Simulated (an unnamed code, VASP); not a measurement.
One calculation of ZnSe, two programs

Contents of INCAR:

```
SYSTEM = ZnSe
ALGO = Normal ; DIPOL = 0.5 0.5 0.390
EDIFF = 1E-6 ; ENCUT = 400
GGA = PE ; GGA_COMPAT = .False.
IDIPOL = 3 ; ISIF = 2
ISMEAR = 0 ; IVDW = 12
LASPH = .True. ; LCHARG = .False.
LDIPOL = .True. ; LREAL = .False.
LWAVE = .False. ; NBANDS = 26
NELM = 120 ; NELMDL = -8
PREC = Accurate ; SIGMA = 0.05
```

File KPOINTS:

```
k-points
0
Gamma
  9 9 1
  0 0 0
```

The input POSCAR:

```
ZnSe
1.0
    4.0653987105      0.0000000000      0.0000000000
   -2.0326993553      3.5207385598      0.0000000000
    0.0000000000      0.0000000000     18.0124956059
Zn Se
2 2
Direct
    0.3333333333      0.6666666667      0.2640526836
    1.3333333333     -0.3333333333      0.5308812180
    0.6666666667      0.3333333333      0.2498265703
    1.0000000000      0.0000000000      0.5166551047
```

Input for the unnamed code:

```yaml
crystal:
  lattice:
    - [4.0653987105, 0.0, 0.0]
    - [-2.0326993553, 3.5207385598, 0.0]
    - [0.0, 0.0, 18.0124956059]
  atoms:
    - { symbol: Zn, position: [0.3333333333, 0.6666666667, 0.2640526836] }
    - { symbol: Se, position: [0.6666666667, 0.3333333333, 0.2498265703] }
    - { symbol: Zn, position: [1.3333333333, -0.3333333333, 0.530881218] }
    - { symbol: Se, position: [1.0, 0.0, 0.5166551047] }
basis:
  ecutwfc: 420
kpoints:
  mp_grid: { grid: [9, 9, 1] }
hamiltonian:
  xc: pbe
  pseudopotentials: { kind: paw, paw: { folder: soft_1 } }
  dispersion: d3bj
scf:
  occupations: { method: gaussian, width: 0.05 }
output:
  forces: true
  eigenvalues: true
efield:
  axis: 3
  dipole_correction: true
  ramp_width: 0.04
```

Alike in both runs: task single point; functional PBE; dispersion D3(BJ); k mesh 9 × 9 × 1; occupations gaussian, width 0.05 eV; no spin polarisation.

|  | VASP | unnamed code |
| --- | --- | --- |
| version | VASP 6.6.1 | unnamed code |
| potentials or method | VASP PAW PBE potentials, release 64 (Zn, Se), cutoff 400 eV | scalar-relativistic, plane waves, PAW |
| valence electrons in the cell | 36 | 56 |

The unnamed code gave:

```
gap on the k mesh at the Fermi level (eV) : 1.33
least direct gap on the mesh (eV)         : 1.33
rms of the force components (eV/Å)        : 0.025
```

**Question.** Estimate VASP's values.

**Answer.** gap on the k mesh at the Fermi level (eV): 1.33; least direct gap on the mesh (eV): 1.33; rms of the force components (eV/Å): 0.026.

VASP's potentials hold 36 valence electrons a cell and the unnamed code's 56, so a difference there can come from the potentials and not from the codes.

How long it took:

- unnamed code: 12 s of wall time on 1 thread of an Arm Neoverse V2, started by `dft run input.yaml --threads 1 --pin off --max-ram 3072MiB --backend cpu --events-out ev --progress --plain --runs-dir out`.

Each run was timed once on a host shared with other jobs, which can slow it. A time includes anything else that the run computed. The unnamed code was a development build. These times show the scale of the cost.
